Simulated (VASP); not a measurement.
# Ni16O in VASP: further runs

Ni16O is run at these levels: PBE+D3(BJ); tasks: single point.

Program: VASP 6.6.1. These are calculated values, not measurements. Logs are shortened: lines on timing, memory, paths and dates and some standing lists are left out, and cuts for length are marked.

## Step 1: The cell of the first run

The cell holds a slab with vacuum, 17 atoms: a = 4.919 Å, b = 4.919 Å, c = 25.024 Å, α = 90.00°, β = 90.00°, γ = 120.00°.

## Step 2: Single point, PBE+D3(BJ), collinear spin, ferromagnetic start

Contents of INCAR:

```
  PREC = Accurate
  ENCUT = 520
  EDIFF = 1E-6
  ISMEAR = 0
  SIGMA = 0.1
  LREAL = Auto
  LASPH = T
  NELM = 150
  ALGO = Normal
  ISIF = 2
  LWAVE = F
  LCHARG = F
  ISPIN = 2
  MAGMOM = 0.75 0.75 0.75 0.75 0.81 0.81 0.81 0.81 0.81 0.81 0.81 0.81 0.75 0.75 0.75 0.75 2
  LORBIT = 11
  LMAXMIX = 4
  LDIPOL = T
  IDIPOL = 3
  DIPOL = 0.5 0.5 0.471
  GGA = PE
  IVDW = 12
  NBANDS = 101
  KPAR = 4
```

Contents of KPOINTS:

```
Automatic mesh
0
Gamma
  6 6 1
```

Contents of POSCAR:

```
Ni16O
1.0
    4.9188979732      0.0000000000      0.0000000000
   -2.4594489866      4.2598906034      0.0000000000
    0.0000000000      0.0000000000     25.0243950656
Ni O
16 1
Direct
    0.3333333333      0.1666666667      0.3396685505
    0.3333333333      0.6666666667      0.3396685505
    0.8333333333      0.1666666667      0.3396685505
    0.8333333333      0.6666666667      0.3396685505
    0.6666666667      0.3333333333      0.4199155129
    0.6666666667      0.8333333333      0.4199155129
    0.1666666667      0.3333333333      0.4199155129
    0.1666666667      0.8333333333      0.4199155129
    0.0013708166      0.5006854083      0.5001936825
    0.0000000000      0.0000000000      0.4997736644
    0.4993145917      0.5006854083      0.5001936825
    0.4993145917     -0.0013708166      0.5001936825
    0.3333333333      0.6666666667      0.5820254415
    0.3343125939      0.1671562970      0.5800170105
    0.8328437030      0.6656874061      0.5800170105
    0.8328437030      0.1671562970      0.5800170105
    0.3333333333      0.6666666667      0.6483169371
```

Potentials or basis: VASP PAW PBE potentials, release 64 (Ni, O).

Launch:

```bash
cat potpaw_PBE.64/Ni/POTCAR potpaw_PBE.64/O/POTCAR > POTCAR
mpirun -np 4 vasp_std > vasp.out
```

OUTCAR:

```text
PREC = Accurate
   ENCUT = 520
   EDIFF = 1E-6
   ISMEAR = 0
   LREAL = Auto
   LASPH = T
   NELM = 150
   ISIF = 2
   ISPIN = 2
   LORBIT = 11
   GGA = PE
   IVDW = 12
 IVDW          = 12

 ion  position               nearest neighbor table
   1  0.333  0.167  0.340-   2 2.46   4 2.46   2 2.46   4 2.46   3 2.46   3 2.46   7 2.46   8 2.46
                             5 2.46
   2  0.333  0.667  0.340-   1 2.46   3 2.46   1 2.46   3 2.46   4 2.46   4 2.46   8 2.46   7 2.46
                             6 2.46
   3  0.833  0.167  0.340-   2 2.46   4 2.46   4 2.46   2 2.46   1 2.46   1 2.46   5 2.46   6 2.46
                             7 2.46
   4  0.833  0.667  0.340-   1 2.46   3 2.46   3 2.46   1 2.46   2 2.46   2 2.46   6 2.46   5 2.46
                             8 2.46
   5  0.667  0.333  0.420-   6 2.46   8 2.46   6 2.46   8 2.46   7 2.46   7 2.46   3 2.46   4 2.46
                             1 2.46  12 2.46   9 2.46  11 2.46
   6  0.667  0.833  0.420-  10 2.45  11 2.46  12 2.46   7 2.46   5 2.46   5 2.46   7 2.46   8 2.46
                             8 2.46   4 2.46   3 2.46   2 2.46
   7  0.167  0.333  0.420-  10 2.45  11 2.46   9 2.46   8 2.46   6 2.46   8 2.46   6 2.46   5 2.46
                             5 2.46   1 2.46   2 2.46   3 2.46
   8  0.167  0.833  0.420-  10 2.45   9 2.46  12 2.46   7 2.46   5 2.46   7 2.46   5 2.46   6 2.46
                             6 2.46   2 2.46   1 2.46   4 2.46
   9  0.001  0.501  0.500-  12 2.45  11 2.45  16 2.45  15 2.45   8 2.46   7 2.46  10 2.46  10 2.46
                             5 2.46  12 2.47  11 2.47  13 2.49
  10  0.000  0.000  0.500-   7 2.45   6 2.45   8 2.45  11 2.46   9 2.46   9 2.46  11 2.46  12 2.46
                            12 2.46  15 2.46  14 2.46  16 2.46
  11  0.499  0.501  0.500-  12 2.45   9 2.45  14 2.45  15 2.45   6 2.46   7 2.46  10 2.46  10 2.46
                             5 2.46  12 2.47   9 2.47  13 2.49
  12  0.499  0.999  0.500-   9 2.45  11 2.45  16 2.45  14 2.45   8 2.46   6 2.46  10 2.46  10 2.46
                             5 2.46   9 2.47  11 2.47  13 2.49
  13  0.333  0.667  0.582-  17 1.66  14 2.46  16 2.46  16 2.46  14 2.46  15 2.46  15 2.46  12 2.49
                             9 2.49  11 2.49
  14  0.334  0.167  0.580-  11 2.45  12 2.45  15 2.45  16 2.45  13 2.46  13 2.46  10 2.46  15 2.47
                            16 2.47
  15  0.833  0.666  0.580-  11 2.45   9 2.45  14 2.45  16 2.45  13 2.46  13 2.46  10 2.46  14 2.47
                            16 2.47
  16  0.833  0.167  0.580-   9 2.45  12 2.45  15 2.45  14 2.45  13 2.46  13 2.46  10 2.46  15 2.47
                            14 2.47
  17  0.333  0.667  0.648-  13 1.66

  LATTYP: Found a hexagonal cell.
 ALAT       =     4.9188979732
 C/A-ratio  =     5.0873986820

  Lattice vectors:

 A1 = (   4.9188979732,   0.0000000000,   0.0000000000)
 A2 = (  -2.4594489866,   4.2598906034,   0.0000000000)
 A3 = (   0.0000000000,   0.0000000000,  25.0243950656)

Analysis of symmetry for initial positions (statically):
=====================================================================
 Subroutine PRICEL returns:
 Original cell was already a primitive cell.

 Routine SETGRP: Setting up the symmetry group for a
 hexagonal supercell.

 Subroutine GETGRP returns: Found  6 space group operations
 (whereof  6 operations were pure point group operations)
 out of a pool of 24 trial point group operations.

The static configuration has the point symmetry C_3v.

Analysis of symmetry for dynamics (positions and initial velocities):
=====================================================================
 Subroutine PRICEL returns:
 Original cell was already a primitive cell.

 Routine SETGRP: Setting up the symmetry group for a
 hexagonal supercell.

 Subroutine GETGRP returns: Found  6 space group operations
 (whereof  6 operations were pure point group operations)
 out of a pool of 24 trial point group operations.

The dynamic configuration has the point symmetry C_3v.

Analysis of structural, dynamic, and magnetic symmetry:
=====================================================================
 Subroutine PRICEL returns:
 Original cell was already a primitive cell.

 Routine SETGRP: Setting up the symmetry group for a
 hexagonal supercell.

 Subroutine GETGRP returns: Found  6 space group operations
 (whereof  6 operations were pure point group operations)
 out of a pool of 24 trial point group operations.

The overall configuration has the point symmetry C_3v.

 Subroutine INISYM returns: Found  6 space group operations
 (whereof  6 operations are pure point group operations),
 and found     1 'primitive' translations

----------------------------------------------------------------------------------------

                                     Primitive cell

  volume of cell :     524.3604

  direct lattice vectors                    reciprocal lattice vectors
     4.918897973  0.000000000  0.000000000     0.203297569  0.117373906  0.000000000
    -2.459448987  4.259890603  0.000000000     0.000000000  0.234747812  0.000000000
     0.000000000  0.000000000 25.024395066     0.000000000  0.000000000  0.039961006

[... 78 lines left out ...]
   number of dos      NEDOS =    301   number of ions     NIONS =     17
   total plane-waves  NPLWV = 307200
   dimension x,y,z NGX =    40 NGY =   40 NGZ =  192
   dimension x,y,z NGXF=    80 NGYF=   80 NGZF=  384
   ions per type =              16   1
   NGX,Y,Z   is equivalent  to a cutoff of  13.52, 13.52, 12.76 a.u.
   NGXF,Y,Z  is equivalent  to a cutoff of  27.04, 27.04, 25.51 a.u.
 SYSTEM =  unknown system
   PREC   = accura    normal or accurate (medium, high low for compatibility)
   ISTART =      0    job   : 0-new  1-cont  2-samecut
   ICHARG =      2    charge: 1-file 2-atom 10-const
   ISPIN  =      2    spin polarized calculation?
   LNONCOLLINEAR =      F non collinear calculations
   LSORBIT =      F    spin-orbit coupling
   LASPH  =      T    aspherical Exc in radial PAW
   ENCUT  =  520.0 eV  38.22 Ry    6.18 a.u.   9.15  9.15 46.53*2*pi/ulx,y,z
   NELM   =    150;   NELMIN=  2; NELMDL= -5     # of ELM steps
   EDIFF  = 0.1E-05   stopping-criterion for ELM
   LREAL  =      T    real-space projection
   EDIFFG = 0.1E-04   stopping-criterion for IOM
   NSW    =      0    number of steps for IOM
   IBRION =     -1    ionic relax: 0-MD 1-quasi-New 2-CG
   NFREE  =      0    steps in history (QN), initial steepest desc. (CG)
   ISIF   =      2    stress and relaxation
   ISYM   =      2    0-nonsym 1-usesym 2-fastsym
   POTIM  = 0.5000    time-step for ionic-motion
   TEBEG  =    0.0;   TEEND  =   0.0 temperature during run
   PSTRESS=    0.0 pullay stress
   NELECT =     166.0000    total number of electrons
   NUPDOWN=      -1.0000    fix difference up-down
   EMIN   =  10.00;   EMAX   =-10.00  energy-range for DOS
   EFERMI =   0.00;   METHOD = LEGACY
   ISMEAR =     0;   SIGMA  =   0.10  broadening in eV -4-tet -1-fermi 0-gaus
   EFERMI_NEDOS =   21; number of points for ismear=-14 and -15
   IALGO  =     38    algorithm
   IMIX   =      4    mixing-type and parameters
     AMIX     =   0.40;   BMIX     =  1.00
     AMIX_MAG =   1.60;   BMIX_MAG =  1.00
  volume/ion in A,a.u.               =      30.84       208.15
  Fermi-wavevector in a.u.,A,eV,Ry     =   1.115752  2.108465 16.937920  1.244902
  Thomas-Fermi vector in A             =   2.252359
   LORBIT       =     11    0 simple, 1 ext, 2 COOP (PROOUT), +10 PAW based schemes
   GGA     = PE    functional components
   LHFCALC =     F    Hartree Fock is set to
   AEXX    =    0.0000 exact exchange contribution
   IVDW    =    12    specifies the selected vdW correction
   LEPSILON=     F    determine dielectric tensor
   LRPA    =     F    only Hartree local field effects (RPA)
 spin polarized calculation
 Gauss-broadening in eV      SIGMA  =   0.10
  energy-cutoff  :      520.00
  volume of cell :      524.36
 maximum number of plane-waves:     14145
 NGX is ok and might be reduce to    40

 dipolmoment           0.000000      0.000000     -0.044971 electrons x Angstroem

 number of electron     165.9999966 magnetization      11.1932301

 dipolmoment           0.000000      0.000000      0.177622 electrons x Angstroem

 Free energy of the ion-electron system (eV)
  ---------------------------------------------------
  ext. energy  EPLUGINS =         0.00000000
  ---------------------------------------------------
  free energy    TOTEN  =       -87.85840597 eV

  energy without entropy =      -87.71551400  energy(sigma->0) =      -87.78695998

 E-fermi :  -0.5796     XC(G=0):  -5.2404

 val. band max:       -0.5861859911   @ k =   0.1667   0.1667   0.0000
 cond. band min:      -0.5733406085   @ k =   0.3333   0.3333   0.0000
 fundamental gap:      0.0128453826
 Fermi energy:        -0.5795774197

 spin component 1

 k-point     1 :       0.0000    0.0000    0.0000
  band No.  band energies     occupation
      1     -18.5987      1.00000
      2      -9.3415      1.00000
      3      -7.9526      1.00000
      4      -6.3143      1.00000
      5      -5.7158      1.00000
      6      -5.4976      1.00000
[... 675 lines left out ...]
     94       2.1424      0.00000
     95       2.1512      0.00000
 Fermi energy:        -0.5795774197

 spin component 2

 k-point     1 :       0.0000    0.0000    0.0000
  band No.  band energies     occupation
      1     -17.6804      1.00000
      2      -9.3687      1.00000
      3      -7.9653      1.00000
      4      -6.2135      1.00000
      5      -5.3101      1.00000
      6      -5.0244      1.00000
[... 675 lines left out ...]
     94       2.4633      0.00000
     95       2.4652      0.00000
 [bands above 95 left out]

------------------------ aborting loop because EDIFF is reached ----------------------------------------

 vacuum level on the upper side and lower side of the slab       (xc-potential included)         0.757        -0.748

 Edisp (eV)   -5.74452

 E8    (eV) :    -2.5655

  FORCE on cell =-STRESS in cart. coord.  units (eV):
  Direction    XX          YY          ZZ          XY          YZ          ZX
  --------------------------------------------------------------------------------------
  -------------------------------------------------------------------------------------
  Total      -3.19285    -3.19285    -0.09049     0.00000     0.00000     0.00000
  in kB      -9.75570    -9.75570    -0.27649     0.00000     0.00000     0.00000
  external pressure =       -6.60 kB  Pullay stress =        0.00 kB

 VOLUME and BASIS-vectors are now :
 -----------------------------------------------------------------------------
  energy-cutoff  :      520.00
  volume of cell :      524.36
      direct lattice vectors                 reciprocal lattice vectors
     4.918897973  0.000000000  0.000000000     0.203297569  0.117373906  0.000000000
    -2.459448987  4.259890603  0.000000000     0.000000000  0.234747812  0.000000000
     0.000000000  0.000000000 25.024395066     0.000000000  0.000000000  0.039961006

 POSITION                                       TOTAL-FORCE (eV/Angst)
 -----------------------------------------------------------------------------------
      1.22972      0.70998      8.50000        -0.013568     -0.007834      0.027108
     -0.00000      2.83993      8.50000         0.000000      0.000000      0.012017
      3.68917      0.70998      8.50000         0.013568     -0.007834      0.027108
      2.45945      2.83993      8.50000         0.000000      0.015667      0.027108
      2.45945      1.41996     10.50813         0.000000      0.000000     -0.116293
      1.22972      3.54991     10.50813        -0.029521     -0.017044      0.012078
[... 9 lines left out ...]
      3.68556      0.71207     14.51457        -0.004392      0.002535      0.006748
     -0.00000      2.83993     16.22374         0.000000      0.000000      0.119462
 -----------------------------------------------------------------------------------
    total drift:                                0.000001     -0.000000      0.001415

  FREE ENERGIE OF THE ION-ELECTRON SYSTEM (eV)
  ---------------------------------------------------
  free  energy   TOTEN  =       -93.6029290548 eV

  energy  without entropy=      -93.4600370806  energy(sigma->0) =      -93.53148307

 vacuum level on the upper side and lower side of the slab         6.010         4.485

 total charge

# of ion       s       p       d       tot
------------------------------------------
    1        0.499   0.404   8.316   9.220
    2        0.501   0.404   8.316   9.221
    3        0.499   0.404   8.316   9.220
    4        0.499   0.404   8.316   9.220
    5        0.507   0.524   8.331   9.362
    6        0.509   0.528   8.326   9.364
[... 9 lines left out ...]
   16        0.472   0.389   8.349   9.210
   17        1.606   3.194   0.000   4.800
--------------------------------------------------
tot          9.675  10.885 133.241 153.802

 magnetization (x)

# of ion       s       p       d       tot
------------------------------------------
    1       -0.007  -0.024   0.686   0.655
    2       -0.006  -0.025   0.687   0.656
    3       -0.007  -0.024   0.686   0.655
    4       -0.007  -0.024   0.686   0.655
    5       -0.006  -0.025   0.717   0.686
    6       -0.007  -0.026   0.718   0.686
[... 9 lines left out ...]
   16       -0.009  -0.025   0.735   0.701
   17        0.005   0.495   0.000   0.501
--------------------------------------------------
tot         -0.103   0.103  11.277  11.278
```

Wall time 38 min (4 MPI ranks of Intel Xeon Platinum 8259CL at 2.50GHz (Skylake/Cascade Lake), shared host); peak memory 1.3 GiB.

Results:

```
Free energy                                           : -93.6029 eV
Largest force                                         : 0.144 eV/Å
Net moment                                            : 11.19 μB per cell
Site moments                                          : Ni +0.66, +0.69, +0.65, +0.68, +0.70 (each value once); O +0.50 μB
Valence electrons inside the program's atomic spheres : Ni 9.22, 9.36, 9.37, 9.57, 9.21 (each value once); O 4.80
Dispersion energy per atom                            : -0.338 eV
```

Forces in eV/Å, atoms in the order of the input:
```
Ni  -0.014 -0.008  0.027
Ni   0.000  0.000  0.012
Ni   0.014 -0.008  0.027
Ni   0.000  0.016  0.027
Ni   0.000  0.000 -0.116
Ni  -0.030 -0.017  0.012
Ni   0.000  0.034  0.012
Ni   0.030 -0.017  0.012
Ni  -0.001  0.000 -0.004
Ni   0.000  0.000  0.003
Ni   0.001  0.000 -0.004
Ni   0.000  0.001 -0.004
Ni   0.000  0.000 -0.144
Ni   0.004  0.003  0.007
Ni   0.000 -0.005  0.007
Ni  -0.004  0.003  0.007
O    0.000  0.000  0.119
```

With open d or f shells a metallic result of PBE can be an artefact of self-interaction; +U or a hybrid may open a gap.

[end of part 1 of 2]
